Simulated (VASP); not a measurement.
# Al2O3 (R-3c) in VASP: single point with PBE

Aim: the single point of Al2O3 with PBE.

Everything below comes from runs of VASP 6.6.1. Logs are shortened: lines on timing, memory, paths and dates and some standing lists are left out, and cuts for length are marked.

## 1. The cell of the first run

The structure is trigonal, space group R-3c (No. 167). The conventional cell has a = 4.808 Å, b = 4.808 Å, c = 13.122 Å, α = 90.00°, β = 90.00°, γ = 120.00°. Within 2.5 Å of Al (site symmetry 3) lie 6 O at 1.87 to 1.99 Å. Within 2.9 Å of O (site symmetry 2) lie 4 Al at 1.87 to 1.99 Å and 12 O at 2.55 to 2.90 Å.

## 2. Single point, PBE

INCAR reads:

```
SYSTEM = Al2O3
ALGO = Normal ; EDIFF = 1E-6
ENCUT = 600 ; GGA = PE
GGA_COMPAT = .False. ; ISIF = 2
ISMEAR = 0 ; LASPH = .True.
LCHARG = .False. ; LREAL = .False.
LWAVE = .False. ; NBANDS = 35
NELM = 120 ; PREC = Accurate
SIGMA = 0.02
```

KPOINTS reads:

```
k-points
0
Gamma
  6 6 6
  0 0 0
```

POSCAR reads:

```
Al2O3
1.0
    2.4040090774      1.3879552712      4.3738397674
   -2.4040090774      1.3879552712      4.3738397674
    0.0000000000     -2.7759105927      4.3738397514
Al O
4 6
Direct
    0.3521261009      0.3521261009      0.3521261009
    0.1478738991      0.1478738991      0.1478738991
    0.6478738991      0.6478738991      0.6478738991
    0.8521261009      0.8521261009      0.8521261009
    0.5561560010      0.9438439990      0.2500000000
    0.2500000000      0.5561560010      0.9438439990
    0.9438439990      0.2500000000      0.5561560010
    0.4438439990      0.0561560010      0.7500000000
    0.7500000000      0.4438439990      0.0561560010
    0.0561560010      0.7500000000      0.4438439990
```

Potentials or basis: VASP PAW PBE potentials, release 64 (Al, O).

Started as:

```console
$ cat potpaw_PBE.64/Al/POTCAR potpaw_PBE.64/O/POTCAR > POTCAR
$ mpirun -np 1 vasp_std > vasp.out
```

OUTCAR:

```text
SYSTEM = Al2O3
   EDIFF = 1E-6
   ENCUT = 600
   GGA = PE
   ISIF = 2
   ISMEAR = 0
   LASPH = .True.
   LREAL = .False.
   NELM = 120
   PREC = Accurate

 ion  position               nearest neighbor table
   1  0.352  0.352  0.352-   8 1.87  10 1.87   9 1.87   6 1.99   5 1.99   7 1.99   2 2.68   3 2.82
                             3 2.82   3 2.82   2 3.25   2 3.25   2 3.25
   2  0.148  0.148  0.148-   8 1.87   9 1.87  10 1.87   7 1.99   5 1.99   6 1.99   1 2.68   4 2.82
                             4 2.82   4 2.82   1 3.25   1 3.25   1 3.25
   3  0.648  0.648  0.648-   5 1.87   7 1.87   6 1.87   9 1.99   8 1.99  10 1.99   4 2.68   1 2.82
                             1 2.82   1 2.82   4 3.25   4 3.25   4 3.25
   4  0.852  0.852  0.852-   5 1.87   6 1.87   7 1.87  10 1.99   8 1.99   9 1.99   3 2.68   2 2.82
                             2 2.82   2 2.82   3 3.25   3 3.25   3 3.25
   5  0.556  0.944  0.250-   3 1.87   4 1.87   1 1.99   2 1.99
   6  0.250  0.556  0.944-   4 1.87   3 1.87   1 1.99   2 1.99
   7  0.944  0.250  0.556-   3 1.87   4 1.87   2 1.99   1 1.99
   8  0.444  0.056  0.750-   1 1.87   2 1.87   3 1.99   4 1.99
   9  0.750  0.444  0.056-   2 1.87   1 1.87   3 1.99   4 1.99
  10  0.056  0.750  0.444-   1 1.87   2 1.87   4 1.99   3 1.99

  LATTYP: Found a trigonal (rhomboedric) cell.
 ALAT       =     5.1803623223
 COS(alpha) =     0.5692930001

  Lattice vectors:

 A1 = (   2.4040090774,   1.3879552712,   4.3738397674)
 A2 = (  -2.4040090774,   1.3879552712,   4.3738397674)
 A3 = (   0.0000000000,  -2.7759105927,   4.3738397514)

Analysis of symmetry for initial positions (statically):
=====================================================================
 Subroutine PRICEL returns:
 Original cell was already a primitive cell.

 Routine SETGRP: Setting up the symmetry group for a
 trigonal (rhombohedral) supercell.

 Subroutine GETGRP returns: Found 12 space group operations
 (whereof  6 operations were pure point group operations)
 out of a pool of 12 trial point group operations.

The static configuration has the point symmetry S_6 .
 The point group associated with its full space group is D_3d.

Analysis of symmetry for dynamics (positions and initial velocities):
=====================================================================
 Subroutine PRICEL returns:
 Original cell was already a primitive cell.

 Routine SETGRP: Setting up the symmetry group for a
 trigonal (rhombohedral) supercell.

 Subroutine GETGRP returns: Found 12 space group operations
 (whereof  6 operations were pure point group operations)
 out of a pool of 12 trial point group operations.

The dynamic configuration has the point symmetry S_6 .
 The point group associated with its full space group is D_3d.

 Subroutine INISYM returns: Found 12 space group operations
 (whereof  6 operations are pure point group operations),
 and found     1 'primitive' translations

----------------------------------------------------------------------------------------

                                     Primitive cell

  volume of cell :      87.5640

  direct lattice vectors                    reciprocal lattice vectors
     2.404009077  1.387955271  4.373839767     0.207985904  0.120080717  0.076210688
    -2.404009077  1.387955271  4.373839767    -0.207985904  0.120080717  0.076210688
     0.000000000 -2.775910593  4.373839751     0.000000000 -0.240161435  0.076210686

  length of vectors
     5.180362322  5.180362322  5.180362322     0.251963457  0.251963457  0.251963457

  position of ions in fractional coordinates (direct lattice)
     0.352126101  0.352126101  0.352126101
     0.147873899  0.147873899  0.147873899
     0.647873899  0.647873899  0.647873899
     0.852126101  0.852126101  0.852126101
     0.556156001  0.943843999  0.250000000
     0.250000000  0.556156001  0.943843999
     0.943843999  0.250000000  0.556156001
     0.443843999  0.056156001  0.750000000
     0.750000000  0.443843999  0.056156001
     0.056156001  0.750000000  0.443843999

  ion indices of the primitive-cell ions
   primitive index   ion index
                 1           1
                 2           2
                 3           3
                 4           4
                 5           5
                 6           6
                 7           7
                 8           8
                 9           9
                10          10

----------------------------------------------------------------------------------------

 KPOINTS: k-points

Automatic generation of k-mesh.
 Grid dimensions read from file:
 generate k-points for:    6    6    6

 Generating k-lattice:

  Cartesian coordinates                     Fractional coordinates (reciprocal lattice)
     0.034664317  0.020013453  0.012701781     0.166666667  0.000000000  0.000000000
    -0.034664317  0.020013453  0.012701781     0.000000000  0.166666667  0.000000000
     0.000000000 -0.040026906  0.012701781     0.000000000  0.000000000  0.166666667

  Length of vectors
     0.041993909  0.041993909  0.041993909

  Shift w.r.t. Gamma in fractional coordinates (k-lattice)
     0.000000000  0.000000000  0.000000000

 Subroutine IBZKPT returns following result:
 ===========================================

 Found     32 irreducible k-points:

 Following reciprocal coordinates:
            Coordinates               Weight
  0.000000  0.000000  0.000000      1.000000
  0.166667 -0.000000 -0.000000      6.000000
  0.333333  0.000000 -0.000000      6.000000
  0.500000 -0.000000  0.000000      3.000000
  0.166667  0.166667 -0.000000      6.000000
  0.333333  0.166667  0.000000     12.000000
[... 16 lines left out ...]
  0.500000  0.500000  0.166667      6.000000
 -0.333333  0.500000  0.166667     12.000000
 [... further k-points ...]
   k-points           NKPTS =     32   k-points in BZ     NKDIM =     32   number of bands    NBANDS=     35
   number of dos      NEDOS =    301   number of ions     NIONS =     10
   total plane-waves  NPLWV =  74088
   dimension x,y,z NGX =    42 NGY =   42 NGZ =   42
   dimension x,y,z NGXF=    84 NGYF=   84 NGZF=   84
   ions per type =               4   6
   NGX,Y,Z   is equivalent  to a cutoff of  13.48, 13.48, 13.48 a.u.
   NGXF,Y,Z  is equivalent  to a cutoff of  26.96, 26.96, 26.96 a.u.
 SYSTEM =  Al2O3
   PREC   = accura    normal or accurate (medium, high low for compatibility)
   ISTART =      0    job   : 0-new  1-cont  2-samecut
   ICHARG =      2    charge: 1-file 2-atom 10-const
   ISPIN  =      1    spin polarized calculation?
   LNONCOLLINEAR =      F non collinear calculations
   LSORBIT =      F    spin-orbit coupling
   LASPH  =      T    aspherical Exc in radial PAW
   ENCUT  =  600.0 eV  44.10 Ry    6.64 a.u.  10.35 10.35 10.35*2*pi/ulx,y,z
   NELM   =    120;   NELMIN=  2; NELMDL= -5     # of ELM steps
   EDIFF  = 0.1E-05   stopping-criterion for ELM
   LREAL  =      F    real-space projection
   EDIFFG = 0.1E-04   stopping-criterion for IOM
   NSW    =      0    number of steps for IOM
   IBRION =     -1    ionic relax: 0-MD 1-quasi-New 2-CG
   NFREE  =      0    steps in history (QN), initial steepest desc. (CG)
   ISIF   =      2    stress and relaxation
   ISYM   =      2    0-nonsym 1-usesym 2-fastsym
   POTIM  = 0.5000    time-step for ionic-motion
   TEBEG  =    0.0;   TEEND  =   0.0 temperature during run
   PSTRESS=    0.0 pullay stress
   NELECT =      48.0000    total number of electrons
   NUPDOWN=      -1.0000    fix difference up-down
   EMIN   =  10.00;   EMAX   =-10.00  energy-range for DOS
   EFERMI =   0.00;   METHOD = LEGACY
   ISMEAR =     0;   SIGMA  =   0.02  broadening in eV -4-tet -1-fermi 0-gaus
   EFERMI_NEDOS =   21; number of points for ismear=-14 and -15
   IALGO  =     38    algorithm
   IMIX   =      4    mixing-type and parameters
     AMIX     =   0.40;   BMIX     =  1.00
     AMIX_MAG =   1.60;   BMIX_MAG =  1.00
  volume/ion in A,a.u.               =       8.76        59.09
  Fermi-wavevector in a.u.,A,eV,Ry     =   1.339821  2.531894 24.424083  1.795119
  Thomas-Fermi vector in A             =   2.468182
   LORBIT       =      0    0 simple, 1 ext, 2 COOP (PROOUT), +10 PAW based schemes
   GGA     = PE    functional components
   LHFCALC =     F    Hartree Fock is set to
   AEXX    =    0.0000 exact exchange contribution
   IVDW    =     0    specifies the selected vdW correction
   LEPSILON=     F    determine dielectric tensor
   LRPA    =     F    only Hartree local field effects (RPA)
 non-spin polarized calculation
 Gauss-broadening in eV      SIGMA  =   0.02
  energy-cutoff  :      600.00
  volume of cell :       87.56
 maximum number of plane-waves:      2964
 NGX is ok and might be reduce to    42

 number of electron      47.9999999 magnetization

 Free energy of the ion-electron system (eV)
  ---------------------------------------------------
  ext. energy  EPLUGINS =         0.00000000
  ---------------------------------------------------
  free energy    TOTEN  =       -74.83227893 eV

  energy without entropy =      -74.83227893  energy(sigma->0) =      -74.83227893

 E-fermi :   5.9480     XC(G=0): -11.5399

 val. band max:        5.8013141074   @ k =   0.0000   0.0000   0.0000
 cond. band min:      11.6559769394   @ k =   0.0000   0.0000   0.0000
 fundamental gap:      5.8546628319
 Fermi energy:         5.9480389862

 k-point     1 :       0.0000    0.0000    0.0000
  band No.  band energies     occupation
      1     -13.2139      2.00000
      2     -10.9922      2.00000
      3     -10.7289      2.00000
      4     -10.7289      2.00000
      5     -10.4224      2.00000
      6     -10.4224      2.00000
[... 27 lines left out ...]
     34      18.9523      0.00000
     35      20.1814      0.00000

 k-point     2 :       0.1667   -0.0000   -0.0000
  band No.  band energies     occupation
      1     -13.0763      2.00000
      2     -11.0620      2.00000
      3     -10.8043      2.00000
      4     -10.7545      2.00000
      5     -10.4874      2.00000
      6     -10.4325      2.00000
[... 27 lines left out ...]
     34      18.5212      0.00000
     35      19.9890      0.00000

 k-point     3 :       0.3333    0.0000   -0.0000
  band No.  band energies     occupation
      1     -12.6855      2.00000
      2     -11.4969      2.00000
      3     -10.7796      2.00000
      4     -10.7518      2.00000
      5     -10.6248      2.00000
      6     -10.4942      2.00000
[... 27 lines left out ...]
     34      19.0739      0.00000
     35      19.2507      0.00000

 k-point     4 :       0.5000   -0.0000    0.0000
  band No.  band energies     occupation
      1     -12.1136      2.00000
      2     -12.1136      2.00000
      3     -10.7394      2.00000
      4     -10.7394      2.00000
      5     -10.6170      2.00000
      6     -10.6170      2.00000
[... 27 lines left out ...]
     34      18.4378      0.00000
     35      18.8266      0.00000

 k-point     5 :       0.1667    0.1667   -0.0000
  band No.  band energies     occupation
      1     -13.0387      2.00000
      2     -11.0693      2.00000
      3     -10.8372      2.00000
      4     -10.7511      2.00000
      5     -10.5485      2.00000
      6     -10.4084      2.00000
[... 638 lines left out ...]
 k-point    22 :      -0.1667    0.3333    0.1667
  band No.  band energies     occupation
      1     -12.3754      2.00000
      2     -11.4822      2.00000
      3     -11.0897      2.00000
      4     -10.9480      2.00000
      5     -10.6288      2.00000
      6     -10.4730      2.00000
[... 27 lines left out ...]
     34      18.9770      0.00000
     35      19.0310      0.00000

 k-point    23 :       0.5000    0.5000    0.1667
  band No.  band energies     occupation
      1     -12.2325      2.00000
      2     -11.5638      2.00000
      3     -11.2252      2.00000
      4     -11.0058      2.00000
      5     -10.6488      2.00000
      6     -10.3796      2.00000
[... 27 lines left out ...]
     34      19.0040      0.00000
     35      19.2510      0.00000

 k-point    24 :      -0.3333    0.5000    0.1667
  band No.  band energies     occupation
      1     -11.9657      2.00000
      2     -11.6090      2.00000
      3     -11.3674      2.00000
      4     -11.1588      2.00000
      5     -10.6015      2.00000
      6     -10.4040      2.00000
[... 27 lines left out ...]
     34      19.0100      0.00000
     35      19.1144      0.00000

 [... further k-points ...]

------------------------ aborting loop because EDIFF is reached ----------------------------------------

  FORCE on cell =-STRESS in cart. coord.  units (eV):
  Direction    XX          YY          ZZ          XY          YZ          ZX
  --------------------------------------------------------------------------------------
  -------------------------------------------------------------------------------------
  Total       -0.1986539     -0.1986539     -0.2080693      0.0000000      0.0000000      0.0000000
  in kB       -3.6348123     -3.6348123     -3.8070870      0.0000000      0.0000000      0.0000000
  external PRESSURE =      -3.6922372 kB  Pullay stress =       0.0000000 kB

 VOLUME and BASIS-vectors are now :
 -----------------------------------------------------------------------------
  energy-cutoff  :      600.00
  volume of cell :       87.56
      direct lattice vectors                 reciprocal lattice vectors
     2.404009077  1.387955271  4.373839767     0.207985904  0.120080717  0.076210688
    -2.404009077  1.387955271  4.373839767    -0.207985904  0.120080717  0.076210688
     0.000000000 -2.775910593  4.373839751     0.000000000 -0.240161435  0.076210686

 POSITION                                       TOTAL-FORCE (eV/Angst)
 -----------------------------------------------------------------------------------
      0.00000     -0.00000      4.62043        -0.000000     -0.000000      0.007577
      0.00000     -0.00000      1.94033        -0.000000      0.000000     -0.007577
      0.00000     -0.00000      8.50109        -0.000000      0.000000     -0.007577
      0.00000     -0.00000     11.18119        -0.000000     -0.000000      0.007577
     -0.93201      1.38796      7.65422         0.000964     -0.000000      0.000000
     -0.73600     -1.50112      7.65422        -0.000482      0.000835      0.000000
      1.66801      0.11316      7.65422        -0.000482     -0.000835     -0.000000
      0.93201     -1.38796      5.46730        -0.000964     -0.000000      0.000000
      0.73600      1.50112      5.46730         0.000482     -0.000835     -0.000000
     -1.66801     -0.11316      5.46730         0.000482      0.000835      0.000000
 -----------------------------------------------------------------------------------
    total drift:                                0.000000     -0.000000     -0.000000

  FREE ENERGIE OF THE ION-ELECTRON SYSTEM (eV)
  ---------------------------------------------------
  free  energy   TOTEN  =       -74.8322789315 eV

  energy  without entropy=      -74.8322789315  energy(sigma->0) =      -74.83227893
```

It took 4.7 min on 1 thread of Intel Xeon 8481C, shared host; peak memory 0.29 GiB.

What came out:

| Item | Value |
| --- | --- |
| Free energy | -74.8323 eV |
| Pressure | -0.4 GPa |
| Largest force | 0.008 eV/Å |
| Band gap on the k mesh | 5.85 eV |

Forces on the atoms (eV/Å):
```
Al   0.000  0.000  0.008
Al   0.000  0.000 -0.008
Al   0.000  0.000 -0.008
Al   0.000  0.000  0.008
O    0.001  0.000  0.000
O    0.000  0.001  0.000
O    0.000 -0.001  0.000
O   -0.001  0.000  0.000
O    0.000 -0.001  0.000
O    0.000  0.001  0.000
```

Levels at points of the mesh, in eV from the valence-band top:
```tsv
k point	band 20	band 21	band 22	band 23	band 24	band 25	band 26	band 27	band 28	band 29
(0.00, 0.00, 0.00)	-0.46	-0.46	-0.03	-0.03	0.00	5.85	8.91	10.37	11.27	11.27
(0.50, 0.00, 0.00)	-1.28	-0.86	-0.86	-0.25	-0.25	9.14	9.14	9.35	9.35	11.60
(0.50, 0.50, 0.00)	-1.25	-0.97	-0.87	-0.70	-0.23	9.36	9.49	9.62	10.14	10.91
(0.50, 0.50, 0.50)	-1.92	-0.35	-0.35	-0.35	-0.35	8.36	8.36	10.85	10.85	12.09
```
